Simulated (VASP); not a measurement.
# ZrInTe3 (Pm-3m) in VASP: single point with PBE

Aim: the single point of ZrInTe3 with PBE.

Everything below comes from runs of VASP 6.6.1. Logs are shortened: lines on timing, memory, paths and dates and some standing lists are left out, and cuts for length are marked.

## 1. The cell of the first run

Symmetry: Pm-3m, No. 221, cubic system. Conventional cell: a = 5.549 Å, b = 5.549 Å, c = 5.549 Å, α = 90.00°, β = 90.00°, γ = 90.00°. Within 5.2 Å of Zr (site symmetry m-3m) lie 12 Te at 3.92 Å and 8 In at 4.81 Å. Within 3.7 Å of In (site symmetry m-3m) lie 6 Te at 2.77 Å. Te (site symmetry 4/mmm) has 2 In at 2.77 Å within 3.7 Å.

The cell was generated, and may not be a known phase.

## 2. Single point, PBE

The input, INCAR:

```
PREC = Accurate
ENCUT = 500
EDIFF = 1E-6
ISMEAR = 0
SIGMA = 0.2
LREAL = F
LASPH = T
NELM = 120
ALGO = Normal
ISIF = 2
LWAVE = F
LCHARG = F
GGA = PE
NBANDS = 30
GGA_COMPAT = F
```

The input, KPOINTS:

```
Automatic mesh
0
Gamma
  3 3 3
```

The input, POSCAR:

```
ZrInTe3
1.0
    5.5490083544      0.0000000000      0.0000000000
    0.0000000000      5.5490083544      0.0000000000
    0.0000000000      0.0000000000      5.5490083544
Zr In Te
1 1 3
Direct
    0.5000000000      0.5000000000      0.5000000000
    0.0000000000      0.0000000000      0.0000000000
    0.5000000000      0.0000000000      0.0000000000
    0.0000000000      0.5000000000      0.0000000000
    0.0000000000      0.0000000000      0.5000000000
```

Potentials or basis: VASP PAW PBE potentials, release 64 (Zr_sv, In_d, Te).

Started as:

```
cat potpaw_PBE.64/Zr_sv/POTCAR potpaw_PBE.64/In_d/POTCAR potpaw_PBE.64/Te/POTCAR > POTCAR
mpirun -np 1 vasp_std > vasp.out
```

OUTCAR:

```text
PREC = Accurate
   ENCUT = 500
   EDIFF = 1E-6
   ISMEAR = 0
   LREAL = F
   LASPH = T
   NELM = 120
   ISIF = 2
   GGA = PE

 ion  position               nearest neighbor table
   1  0.500  0.500  0.500-
   2  0.000  0.000  0.000-   3 2.77   4 2.77   5 2.77   5 2.77   4 2.77   3 2.77
   3  0.500  0.000  0.000-   2 2.77   2 2.77
   4  0.000  0.500  0.000-   2 2.77   2 2.77
   5  0.000  0.000  0.500-   2 2.77   2 2.77

  LATTYP: Found a simple cubic cell.
 ALAT       =     5.5490083544

  Lattice vectors:

 A1 = (   5.5490083544,   0.0000000000,   0.0000000000)
 A2 = (   0.0000000000,   5.5490083544,   0.0000000000)
 A3 = (   0.0000000000,   0.0000000000,   5.5490083544)

Analysis of symmetry for initial positions (statically):
=====================================================================
 Subroutine PRICEL returns:
 Original cell was already a primitive cell.

 Routine SETGRP: Setting up the symmetry group for a
 simple cubic supercell.

 Subroutine GETGRP returns: Found 48 space group operations
 (whereof 48 operations were pure point group operations)
 out of a pool of 48 trial point group operations.

The static configuration has the point symmetry O_h .

Analysis of symmetry for dynamics (positions and initial velocities):
=====================================================================
 Subroutine PRICEL returns:
 Original cell was already a primitive cell.

 Routine SETGRP: Setting up the symmetry group for a
 simple cubic supercell.

 Subroutine GETGRP returns: Found 48 space group operations
 (whereof 48 operations were pure point group operations)
 out of a pool of 48 trial point group operations.

The dynamic configuration has the point symmetry O_h .

 Subroutine INISYM returns: Found 48 space group operations
 (whereof 48 operations are pure point group operations),
 and found     1 'primitive' translations

----------------------------------------------------------------------------------------

                                     Primitive cell

  volume of cell :     170.8623

  direct lattice vectors                    reciprocal lattice vectors
     5.549008354  0.000000000  0.000000000     0.180212380  0.000000000  0.000000000
     0.000000000  5.549008354  0.000000000     0.000000000  0.180212380  0.000000000
     0.000000000  0.000000000  5.549008354     0.000000000  0.000000000  0.180212380

  length of vectors
     5.549008354  5.549008354  5.549008354     0.180212380  0.180212380  0.180212380

  position of ions in fractional coordinates (direct lattice)
     0.500000000  0.500000000  0.500000000
     0.000000000  0.000000000  0.000000000
     0.500000000  0.000000000  0.000000000
     0.000000000  0.500000000  0.000000000
     0.000000000  0.000000000  0.500000000

  ion indices of the primitive-cell ions
   primitive index   ion index
                 1           1
                 2           2
                 3           3
                 4           4
                 5           5

----------------------------------------------------------------------------------------

 KPOINTS: Automatic mesh

Automatic generation of k-mesh.
 Grid dimensions read from file:
 generate k-points for:    3    3    3

 Generating k-lattice:

  Cartesian coordinates                     Fractional coordinates (reciprocal lattice)
     0.060070793  0.000000000  0.000000000     0.333333333  0.000000000  0.000000000
     0.000000000  0.060070793  0.000000000     0.000000000  0.333333333  0.000000000
     0.000000000  0.000000000  0.060070793     0.000000000  0.000000000  0.333333333

  Length of vectors
     0.060070793  0.060070793  0.060070793

  Shift w.r.t. Gamma in fractional coordinates (k-lattice)
     0.000000000  0.000000000  0.000000000

 Subroutine IBZKPT returns following result:
 ===========================================

 Found      4 irreducible k-points:

 Following reciprocal coordinates:
            Coordinates               Weight
  0.000000  0.000000  0.000000      1.000000
  0.333333  0.000000  0.000000      6.000000
  0.333333  0.333333  0.000000     12.000000
  0.333333  0.333333  0.333333      8.000000
   k-points           NKPTS =      4   k-points in BZ     NKDIM =      4   number of bands    NBANDS=     30
   number of dos      NEDOS =    301   number of ions     NIONS =      5
   total plane-waves  NPLWV =  64000
   dimension x,y,z NGX =    40 NGY =   40 NGZ =   40
   dimension x,y,z NGXF=    80 NGYF=   80 NGZF=   80
   ions per type =               1   1   3
   NGX,Y,Z   is equivalent  to a cutoff of  11.98, 11.98, 11.98 a.u.
   NGXF,Y,Z  is equivalent  to a cutoff of  23.97, 23.97, 23.97 a.u.
 SYSTEM =  unknown system
   PREC   = accura    normal or accurate (medium, high low for compatibility)
   ISTART =      0    job   : 0-new  1-cont  2-samecut
   ICHARG =      2    charge: 1-file 2-atom 10-const
   ISPIN  =      1    spin polarized calculation?
   LNONCOLLINEAR =      F non collinear calculations
   LSORBIT =      F    spin-orbit coupling
   LASPH  =      T    aspherical Exc in radial PAW
   ENCUT  =  500.0 eV  36.75 Ry    6.06 a.u.  10.12 10.12 10.12*2*pi/ulx,y,z
   NELM   =    120;   NELMIN=  2; NELMDL= -5     # of ELM steps
   EDIFF  = 0.1E-05   stopping-criterion for ELM
   LREAL  =      F    real-space projection
   EDIFFG = 0.1E-04   stopping-criterion for IOM
   NSW    =      0    number of steps for IOM
   IBRION =     -1    ionic relax: 0-MD 1-quasi-New 2-CG
   NFREE  =      0    steps in history (QN), initial steepest desc. (CG)
   ISIF   =      2    stress and relaxation
   ISYM   =      2    0-nonsym 1-usesym 2-fastsym
   POTIM  = 0.5000    time-step for ionic-motion
   TEBEG  =    0.0;   TEEND  =   0.0 temperature during run
   PSTRESS=    0.0 pullay stress
   NELECT =      43.0000    total number of electrons
   NUPDOWN=      -1.0000    fix difference up-down
   EMIN   =  10.00;   EMAX   =-10.00  energy-range for DOS
   EFERMI =   0.00;   METHOD = LEGACY
   ISMEAR =     0;   SIGMA  =   0.20  broadening in eV -4-tet -1-fermi 0-gaus
   EFERMI_NEDOS =   21; number of points for ismear=-14 and -15
   IALGO  =     38    algorithm
   IMIX   =      4    mixing-type and parameters
     AMIX     =   0.40;   BMIX     =  1.00
     AMIX_MAG =   1.60;   BMIX_MAG =  1.00
  volume/ion in A,a.u.               =      34.17       230.61
  Fermi-wavevector in a.u.,A,eV,Ry     =   1.033592  1.953205 14.535259  1.068311
  Thomas-Fermi vector in A             =   2.167846
   LORBIT       =      0    0 simple, 1 ext, 2 COOP (PROOUT), +10 PAW based schemes
   GGA     = PE    functional components
   LHFCALC =     F    Hartree Fock is set to
   AEXX    =    0.0000 exact exchange contribution
   IVDW    =     0    specifies the selected vdW correction
   LEPSILON=     F    determine dielectric tensor
   LRPA    =     F    only Hartree local field effects (RPA)
 non-spin polarized calculation
 Gauss-broadening in eV      SIGMA  =   0.20
  energy-cutoff  :      500.00
  volume of cell :      170.86
 maximum number of plane-waves:      4385
   NGX = 21   NGY = 21   NGZ = 21

 number of electron      42.9999987 magnetization

 Free energy of the ion-electron system (eV)
  ---------------------------------------------------
  ext. energy  EPLUGINS =         0.00000000
  ---------------------------------------------------
  free energy    TOTEN  =       -17.28553703 eV

  energy without entropy =      -17.10305468  energy(sigma->0) =      -17.19429586

 E-fermi :   5.4505     XC(G=0):  -9.0784

 val. band max:        5.4195300680   @ k =   0.0000   0.0000   0.0000
 cond. band min:       5.4505281158   @ k =   0.3333   0.3333   0.3333
 fundamental gap:      0.0309980478
 Fermi energy:         5.4504785822

 k-point     1 :       0.0000    0.0000    0.0000
  band No.  band energies     occupation
      1     -45.5233      2.00000
      2     -23.4352      2.00000
      3     -23.4352      2.00000
      4     -23.4352      2.00000
      5      -9.4701      2.00000
      6      -9.4701      2.00000
      7      -9.1793      2.00000
      8      -9.1793      2.00000
      9      -9.1793      2.00000
     10      -6.7934      2.00000
     11      -4.3191      2.00000
     12      -4.3191      2.00000
     13       0.9091      2.00000
     14       0.9091      2.00000
     15       0.9091      2.00000
     16       2.8869      2.00000
     17       4.4726      2.00000
     18       4.4726      2.00000
     19       4.4726      2.00000
     20       4.7697      2.00000
     21       4.7697      2.00000
     22       4.7697      2.00000
     23       5.4195      1.17322
     24       5.4195      1.17322
     25       5.5030      0.71018
     26       5.5030      0.71018
     27       5.5030      0.71018
     28       5.8972      0.00159
     29      10.6192      0.00000
     30      10.6192      0.00000

 k-point     2 :       0.3333    0.0000    0.0000
  band No.  band energies     occupation
      1     -45.5233      2.00000
      2     -23.4356      2.00000
      3     -23.4352      2.00000
      4     -23.4352      2.00000
      5      -9.4697      2.00000
      6      -9.4269      2.00000
      7      -9.1838      2.00000
      8      -9.1838      2.00000
      9      -9.1793      2.00000
     10      -6.4518      2.00000
     11      -5.0811      2.00000
     12      -4.2958      2.00000
     13       0.8650      2.00000
     14       1.1232      2.00000
     15       1.1232      2.00000
     16       2.8899      2.00000
     17       3.6204      2.00000
     18       3.8301      2.00000
     19       3.8301      2.00000
     20       4.3995      2.00000
     21       4.3995      2.00000
     22       5.2881      1.74910
     23       5.5380      0.53590
     24       5.7387      0.04154
     25       6.3577      0.00000
     26       6.3577      0.00000
     27       6.3798      0.00000
     28       8.0381      0.00000
     29       9.0959      0.00000
     30      10.4629      0.00000

 k-point     3 :       0.3333    0.3333    0.0000
  band No.  band energies     occupation
      1     -45.5233      2.00000
      2     -23.4356      2.00000
      3     -23.4356      2.00000
      4     -23.4351      2.00000
      5      -9.4496      2.00000
      6      -9.3999      2.00000
      7      -9.1886      2.00000
      8      -9.1838      2.00000
      9      -9.1838      2.00000
     10      -6.1248      2.00000
     11      -5.1504      2.00000
     12      -4.8250      2.00000
     13      -0.3100      2.00000
     14       1.4007      2.00000
     15       1.9731      2.00000
     16       3.0356      2.00000
     17       3.3361      2.00000
     18       3.5488      2.00000
     19       3.7861      2.00000
     20       4.4560      2.00000
     21       5.1623      1.95844
     22       5.5121      0.66282
     23       6.1073      0.00000
     24       6.1601      0.00000
     25       6.3077      0.00000
     26       6.4125      0.00000
     27       6.5957      0.00000
     28       8.0327      0.00000
     29       9.3695      0.00000
     30       9.8371      0.00000

 k-point     4 :       0.3333    0.3333    0.3333
  band No.  band energies     occupation
      1     -45.5233      2.00000
      2     -23.4355      2.00000
      3     -23.4355      2.00000
      4     -23.4355      2.00000
      5      -9.3998      2.00000
      6      -9.3998      2.00000
      7      -9.1886      2.00000
      8      -9.1885      2.00000
      9      -9.1885      2.00000
     10      -5.8506      2.00000
     11      -5.1239      2.00000
     12      -5.1239      2.00000
     13      -1.6065      2.00000
     14       2.0436      2.00000
     15       2.3495      2.00000
     16       2.3495      2.00000
     17       3.7890      2.00000
     18       3.7890      2.00000
     19       5.0663      1.99341
     20       5.0663      1.99341
     21       5.4505      0.99972
     22       5.4780      0.84590
     23       5.7613      0.02797
     24       5.7613      0.02797
     25       6.4432      0.00000
     26       6.5653      0.00000
     27       6.5653      0.00000
     28       7.1192      0.00000
     29       9.5927      0.00000
     30      10.2825      0.00000

------------------------ aborting loop because EDIFF is reached ----------------------------------------

  FORCE on cell =-STRESS in cart. coord.  units (eV):
  Direction    XX          YY          ZZ          XY          YZ          ZX
  --------------------------------------------------------------------------------------
  -------------------------------------------------------------------------------------
  Total        0.0020775      0.0020775      0.0020775     -0.0000000      0.0000000     -0.0000000
  in kB        0.0194807      0.0194807      0.0194807     -0.0000000      0.0000000     -0.0000000
  external PRESSURE =       0.0194807 kB  Pullay stress =       0.0000000 kB

 VOLUME and BASIS-vectors are now :
 -----------------------------------------------------------------------------
  energy-cutoff  :      500.00
  volume of cell :      170.86
      direct lattice vectors                 reciprocal lattice vectors
     5.549008354  0.000000000  0.000000000     0.180212380  0.000000000  0.000000000
     0.000000000  5.549008354  0.000000000     0.000000000  0.180212380  0.000000000
     0.000000000  0.000000000  5.549008354     0.000000000  0.000000000  0.180212380

 POSITION                                       TOTAL-FORCE (eV/Angst)
 -----------------------------------------------------------------------------------
      2.77450      2.77450      2.77450         0.000000      0.000000      0.000000
      0.00000      0.00000      0.00000         0.000000      0.000000      0.000000
      2.77450      0.00000      0.00000         0.000000      0.000000      0.000000
      0.00000      2.77450      0.00000         0.000000      0.000000      0.000000
      0.00000      0.00000      2.77450         0.000000      0.000000      0.000000
 -----------------------------------------------------------------------------------
    total drift:                                0.000000      0.000000     -0.000000

  FREE ENERGIE OF THE ION-ELECTRON SYSTEM (eV)
  ---------------------------------------------------
  free  energy   TOTEN  =       -17.2855370338 eV

  energy  without entropy=      -17.1030546819  energy(sigma->0) =      -17.19429586
```

Wall time 43 s (1 thread of Intel Xeon 8481C, shared host); peak memory 0.24 GiB.

Results:

```
Free energy            : -17.2855 eV
Pressure               : 0.0 GPa
Band gap on the k mesh : zero (an odd number of electrons rules out a gap without spin polarisation)
```

Caveat: the k points lie up to 0.38 Å⁻¹ apart, too coarse for converged energies and pressures of a metal; spin-orbit coupling is left out, which moves the levels of the heavy elements; an odd number of electrons without spin polarisation forces a metal; a magnetic or distorted state may lie lower.

The gap in the log of VASP goes by the Fermi energy; the results here count the filled bands.